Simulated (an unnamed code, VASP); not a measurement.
## BiTe: VASP beside the unnamed code

POSCAR

```
BiTe
1.0
    3.9931825277      0.0000000000      0.0000000000
    0.0000000000      3.9931825277      0.0000000000
    0.0000000000      0.0000000000      3.9931825277
Bi Te
1 1
Direct
    0.0000000000      0.0000000000      0.0000000000
    0.5000000000      0.5000000000      0.5000000000
```

File INCAR.step1:

```
ALGO = Normal
EDIFF = 1E-4
ENCUT = 520
GGA = PE
ISMEAR = 0
LASPH = T
LCHARG = F
LREAL = F
LWAVE = T
NBANDS = 18
NELM = 60
PREC = Accurate
SIGMA = 0.05
```

File INCAR.step2:

```
ALGO = Normal
EDIFF = 1E-6
ENCUT = 520
ISIF = 2
ISMEAR = 0
ISTART = 1
LASPH = T
LCHARG = F
LMIXTAU = T
LREAL = F
LWAVE = F
METAGGA = R2SCAN
NBANDS = 18
NELM = 60
PREC = Accurate
SIGMA = 0.05
```

Contents of KPOINTS:

```
k-points
0
Gamma
  10 10 10
```

Input for the unnamed code:

```yaml
crystal:
  lattice:
    - [3.9931825277, 0.0, 0.0]
    - [0.0, 3.9931825277, 0.0]
    - [0.0, 0.0, 3.9931825277]
  atoms:
    - { symbol: Bi, position: [0.0, 0.0, 0.0] }
    - { symbol: Te, position: [0.5, 0.5, 0.5] }
basis:
  ecutwfc: 500
  ecutrho_ratio: 4
kpoints:
  mp_grid: { grid: [10, 10, 10] }
hamiltonian:
  xc: r2scan
scf:
  occupations: { method: gaussian, width: 0.05 }
output:
  forces: true
  stress: true
  eigenvalues: true
```

Alike in both runs: task single point; functional r2SCAN; k mesh 10 × 10 × 10; occupations gaussian, width 0.05 eV; no spin polarisation.

|  | VASP | unnamed code |
| --- | --- | --- |
| version | VASP 6.6.1 | unnamed code |
| potentials or method | VASP PAW PBE potentials, release 64 (Bi_d, Te) | scalar-relativistic, plane waves, PAW |
| plane-wave cutoff (eV) | 520 | 500 |
| valence electrons in the cell | 21 | 31 |

```tsv
	VASP	unnamed code	unnamed code less VASP
gap on the k mesh at the Fermi level (eV)	none	none	-
pressure (GPa)	-3.4	-3.4	+0.01
```

VASP's potentials were made for PBE, not for r2SCAN. A gap of «none» marks a metal or a gap that the smearing closes. The functional is the same, so the differences come from potentials, cutoffs and numerics. VASP's potentials hold 21 valence electrons a cell and the unnamed code's 31, so a difference there can come from the potentials and not from the codes.

Spin-orbit coupling is off throughout.

Time and hardware:

- unnamed code: 4 s of wall time on 2 threads of an Arm Neoverse V2, started by `dft run input.yaml --threads 2 --pin off --max-ram 2662MiB --backend cpu --events-out ev --progress --plain --runs-dir out`.

Each run was timed once on a shared host, so it is rough. A run may also have computed things that aren't shown. The unnamed code was a development build. These times show the scale of the cost.
